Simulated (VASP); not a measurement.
A run of VASP 6.6.1 is set up as follows.

POSCAR

```
MnNi2S4
1.0
    0.0000000000      3.4394053500      0.0000000000
    5.9737044400      0.0000000000      0.0000000000
   -2.8842027900      1.7197031800     -5.6006595500
Mn Ni S
1 2 4
Direct
    0.5000000000      0.5000000000      0.0000000000
    0.2420000000      0.7673000000      0.5160000000
    0.7580000000      0.2327000000      0.4840000000
    0.8700000000      0.4780000000      0.2600000000
    0.1300000000      0.5220000000      0.7400000000
    0.3810000000      0.9420000000      0.2380000000
    0.6190000000      0.0580000000      0.7620000000
```

Contents of INCAR.step1:

```
SYSTEM = MnNi2S4
ALGO = Normal
EDIFF = 1E-4
ENCUT = 520
GGA = PE
ISMEAR = -1
LASPH = .True.
LCHARG = .False.
LREAL = .False.
LWAVE = .True.
NBANDS = 38
NELM = 100
PREC = Accurate
SIGMA = 0.1
```

INCAR.step2

```
SYSTEM = MnNi2S4
ALGO = Normal
EDIFF = 1E-6
ENCUT = 520
ISIF = 2
ISMEAR = -1
ISTART = 1
LASPH = .True.
LCHARG = .True.
LELF = .True.
LMIXTAU = .True.
LREAL = .False.
LVHAR = .True.
LWAVE = .False.
METAGGA = R2SCAN
NBANDS = 38
NELM = 100
PREC = Accurate
SIGMA = 0.1
```

The input KPOINTS:

```
k-points
0
Gamma
  7 4 7
  0 0 0
```

Potentials or basis: VASP PAW PBE potentials, release 64 (Mn_pv, Ni, S).

Command:

```sh
$ cat potpaw_PBE.64/Mn_pv/POTCAR potpaw_PBE.64/Ni/POTCAR potpaw_PBE.64/S/POTCAR > POTCAR
$ cp INCAR.step1 INCAR
$ mpirun -np 1 vasp_std > vasp.out
$ cp INCAR.step2 INCAR
$ mpirun -np 1 vasp_std > vasp.out
```

(1) Predict the pressure.

(2) What does it give for the largest force?

Answers

(1) -14.9 GPa.

(2) 1.051 eV/Å.

Caveat: the cell stands under tension; the PAW data sets were made with another functional, which shifts forces and pressure a little; the run has no spin polarisation.

The r2SCAN single point behind this (7 atoms in its input) needed 24 min (wall time) on one MPI rank of AMD EPYC 9R14 (Zen 4). The host was shared, so the time is rough.
